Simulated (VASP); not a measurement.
Cd: relaxation of cell and atoms with PBE

Cd:

```xyz
2
Lattice="2.9249 0.0000 0.0000 -1.4625 2.5331 0.0000 0.0000 0.0000 4.7384" Properties=species:S:1:pos:R:3 pbc="T T T"
Cd    0.0000    1.6887    1.1846
Cd    1.4625    0.8444    3.5538
```

* Program: VASP 6.6.1
* Task: relaxation of cell and atoms
* Functional: PBE
* Potentials or basis: VASP PAW PBE potentials, release 64 (Cd)
* Cutoff: 600 eV
* k mesh: 14 × 14 × 8
* Occupations: fermi-dirac, width 0.05 eV
* Spin: no spin polarisation
* Dipole correction: no
* Further INCAR settings: ALGO = Normal; EDIFF = 1e-07; IBRION = 2; EDIFFG = -0.005; NSW = 100; ISIF = 3

* Relaxed volume: 22.73 Å³/atom
* Relaxed cell: a = 3.079 Å, b = 3.079 Å, c = 5.536 Å, α = 90.00°, β = 90.00°, γ = 120.00°
* Space group after relaxing (to 0.1 Å): P6_3/mmc (No. 194)
* Energy gained by relaxing: 288.5 meV/atom
* Ionic steps: 12
* Pressure after relaxing: 0.0 GPa
* Band gap on the k mesh: zero (bands 12 and 13 overlap by 3.72 eV)

The path:
```csv
step,energy change (eV),largest force (eV/Å),pressure (GPa),volume (Å³)
1,0.0000,0.0000,23.45,35.11
2,-0.5157,0.0000,-3.00,49.84
3,-0.5614,0.0000,0.33,45.00
4,-0.5618,0.0000,-0.10,45.46
5,-0.5617,0.0000,0.10,45.24
6,-0.5638,0.0000,0.11,45.23
7,-0.5695,0.0000,0.12,45.20
8,-0.5761,0.0000,0.30,45.08
9,-0.5764,0.0000,0.47,45.02
10,-0.5766,0.0000,0.40,45.04
11,-0.5759,0.0000,-0.58,46.12
12,-0.5771,0.0000,0.00,45.46
```

Final structure:
```
Cd
1.0
     3.07944    0.00000    0.00000
    -1.53972    2.66687    0.00000
     0.00000    0.00000    5.53596
Cd
2
Direct
  0.33333 0.66667 0.25000
  0.66667 0.33333 0.75000
```

Levels at points of the mesh, in eV from the Fermi level:
```
           k point  band 9  band 10  band 11  band 12  band 13  band 14  band 15  band 16
(0.00, 0.00, 0.00)   -8.53    -8.42    -8.42    -2.63    -2.54    11.52    13.55    13.55
(0.50, 0.00, 0.00)   -8.24    -8.21    -2.33    -2.05     2.16     3.00     3.11     5.20
(0.00, 0.00, 0.50)   -8.54    -8.54    -7.02    -7.02     4.34     4.34    14.14    14.14
(0.50, 0.00, 0.50)   -8.22    -8.22    -1.45    -1.45    -0.18    -0.18     8.36     8.36
```

Wall time 3 min on 1 thread of Intel(R) Xeon(R) 6975P-C (Granite Rapids), with other jobs on the host, peak memory 0.21 GiB.

Caveat: the volume moved by over 15 % at a fixed basis, so the end points are rough.
